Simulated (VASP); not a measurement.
A run of VASP 6.6.1 is set up as follows.

File INCAR:

```
PREC     = Accurate       # precision mode
ENCUT    = 520            # plane-wave cutoff, eV
EDIFF    = 1E-6           # SCF threshold, eV
ISMEAR   = 0              # smearing method
SIGMA    = 0.02           # smearing width, eV
LREAL    = Auto         
LASPH    = True           # aspherical terms in the spheres
NELM     = 80             # most SCF steps
ALGO     = Normal         # electronic algorithm
ISIF     = 2              # what is computed and relaxed
LWAVE    = False          # write WAVECAR
LCHARG   = False          # write CHGCAR
GGA      = PS             # functional
NELECT   = 312.0        
NBANDS   = 182            # bands
LUSENCCL = False
```

Contents of KPOINTS:

```
Automatic mesh
0
Gamma
  2 2 2
  0.5 0.5 0.5
```

The input POSCAR:

```
Sr8Ti8O23
1.0
    0.0000000000     -7.7822504618      0.0000000000
    0.0000000000      0.0000000000     -7.7822504618
    7.7822504618      0.0000000000      0.0000000000
Sr Ti O
8 8 23
Direct
   -0.0068744896     -0.0123443727      0.5068744599
   -0.0068744896      0.5123443430      0.5068744599
    0.5058171822     -0.0120478004      0.5056032338
    0.5058171822      0.5120478992      0.5056032338
   -0.0056032635     -0.0120478004     -0.0058172119
   -0.0056032635      0.5120478992     -0.0058172119
    0.5053013931     -0.0121948016     -0.0053014228
    0.5053013931      0.5121947719     -0.0053014228
    0.2597733149      0.2500000494      0.2402266554
    0.2510763448      0.7500000197      0.2489236256
    0.7313985881      0.2500000494      0.2598225295
    0.7532952105      0.7500000197      0.2499059892
    0.2401774409      0.2500000494      0.7686014514
    0.2500941096      0.7500000197      0.7467048290
    0.7482613196      0.2500000494      0.7517385914
    0.7497304319      0.7500000197      0.7502696076
    0.1011287164      0.2500000494      0.3988712539
    0.0064671524      0.7500000197      0.2453429133
    0.4983982486      0.2500000494      0.2815850005
    0.5105532159      0.7500000197      0.2467786162
   -0.0034470749      0.2500000494      0.7485309074
    0.0001777121      0.7500000197      0.7506029302
    0.4906155384      0.2500000494      0.7479300530
    0.4995698891      0.7500000197      0.7488246528
    0.2648276370      0.4999227433      0.2351723334
    0.2648276370      1.0000771677      0.2351723334
    0.7700933078      0.4935308904      0.2518817673
    0.7700933078      1.0064691491      0.2518817673
    0.2481182030      0.4935308904      0.7299066032
    0.2481182030      1.0064691491      0.7299066032
    0.7469823836      0.5007443565      0.7530176559
    0.7469823836      0.9992556829      0.7530176559
    0.2184150984      0.2500000494      0.0016018503
    0.2532213541      0.7500000197     -0.0105532455
    0.7520699865      0.2500000494      0.0093844320
    0.7511752582      0.7500000197      0.0004302097
    0.2546570571      0.7500000197      0.4935328179
    0.7514691321      0.2500000494      0.5034470452
    0.7493971093      0.7500000197      0.4998222582
```

Potentials or basis: VASP PAW PBE potentials, release 64 (Sr_sv, Ti_sv, O).

Run with:

```sh
$ cat potpaw_PBE.64/Sr_sv/POTCAR potpaw_PBE.64/Ti_sv/POTCAR potpaw_PBE.64/O/POTCAR > POTCAR
$ mpirun -np 1 vasp_std > vasp.out
```

Question: Predict the largest force.

Answer: 0.072 eV/Å.

Forces on the atoms (eV/Å):
```
Sr   0.001  0.001  0.024
Sr   0.001  0.001 -0.024
Sr  -0.007  0.013 -0.016
Sr  -0.007  0.013  0.016
Sr   0.013 -0.007 -0.016
Sr   0.013 -0.007  0.016
Sr   0.013  0.013 -0.024
Sr   0.013  0.013  0.024
Ti  -0.026 -0.026  0.000
Ti   0.011  0.011  0.000
Ti  -0.016 -0.070  0.000
Ti   0.008 -0.004  0.000
Ti  -0.070 -0.016  0.000
Ti  -0.004  0.008  0.000
Ti   0.010  0.010  0.000
Ti   0.008  0.008  0.000
O    0.040  0.040  0.000
O    0.000  0.035  0.000
O   -0.018  0.050  0.000
O   -0.006  0.001  0.000
O   -0.009  0.028  0.000
O   -0.006  0.009  0.000
O   -0.012 -0.026  0.000
O   -0.005 -0.023  0.000
O    0.001  0.001  0.036
O    0.001  0.001 -0.036
O   -0.005  0.002 -0.024
O   -0.005  0.002  0.024
O    0.002 -0.005 -0.024
O    0.002 -0.005  0.024
O   -0.006 -0.006 -0.002
O   -0.006 -0.006  0.002
O    0.050 -0.018  0.000
O    0.001 -0.006  0.000
O   -0.026 -0.012  0.000
O   -0.023 -0.005  0.000
O    0.035  0.000  0.000
O    0.028 -0.009  0.000
O    0.009 -0.006  0.000
```

Caveat: the cell carries a net charge on a neutralising background, which shifts energy and pressure; the PAW data sets were made with another functional, which shifts forces and pressure a little.

A run of the PBEsol single point behind this (39 atoms in its input) took 87 s of wall time on one NVIDIA H100 GPU, with one MPI rank of AMD EPYC 7R13 (Zen 3). The host and GPU were shared with other jobs.
